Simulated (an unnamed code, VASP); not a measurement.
**Na2N in VASP and in the unnamed code**

```xyz
3
Lattice="3.3663 0.0000 0.0000 -1.6831 2.9153 0.0000 0.0000 0.0000 5.7065" Properties=species:S:1:pos:R:3 pbc="T T T"
Na    1.6831    0.9718    4.0948
Na    0.0000    1.9435    1.6117
N     0.0000    0.0000    2.8533
```

Change from the starting cell: species swapped into the Sc2C type (P-3m1, No. 164).

Alike in both runs: task relaxation of cell and atoms; functional PBE; k mesh 6 × 6 × 4; occupations gaussian, width 0.1 eV; collinear spin.

|  | VASP | unnamed code |
| --- | --- | --- |
| version | VASP 6.6.1 | unnamed code |
| potentials or method | VASP PAW PBE potentials, release 64 (Na_pv, N), cutoff 600 eV | scalar-relativistic, plane waves, PAW |
| valence electrons in the cell | 19 | 23 |

|  | VASP | unnamed code | unnamed code less VASP |
| --- | --- | --- | --- |
| gap on the k mesh at the Fermi level, each at its own relaxed structure (eV) | none | none | - |
| net moment per atom (μB) | 0.34 | 0.34 | 0.000 |
| size of the moment on the site where the two differ most (μB) | 0.74 | 0.97 | +0.228 |
| relaxed volume (Å³/atom) | 21.63 | 22.29 | +0.659 |
| relaxed length of the cell vector where the two differ most in proportion (Å) | 5.454 | 5.635 | +0.1810 |

Site moments also hang on the region over which each program counts them. A gap of «none» marks a metal or a gap that the smearing closes. VASP's potentials hold 19 valence electrons a cell and the unnamed code's 23, so a difference there can come from the potentials and not from the codes.

Noted on VASP's run: the volume moved by over 15 %.

How long it took:

- unnamed code: 31 s of wall time on 1 thread of an Arm Neoverse N1, started by `dft run input.yaml --threads 1 --pin off --max-ram 2560MiB --backend cpu --events-out ev --progress --plain --runs-dir out`.

Each run was timed once on a host shared with other jobs, which can slow it. The unnamed code's time covers its whole relaxation, of 6 steps. The unnamed code was a development build.
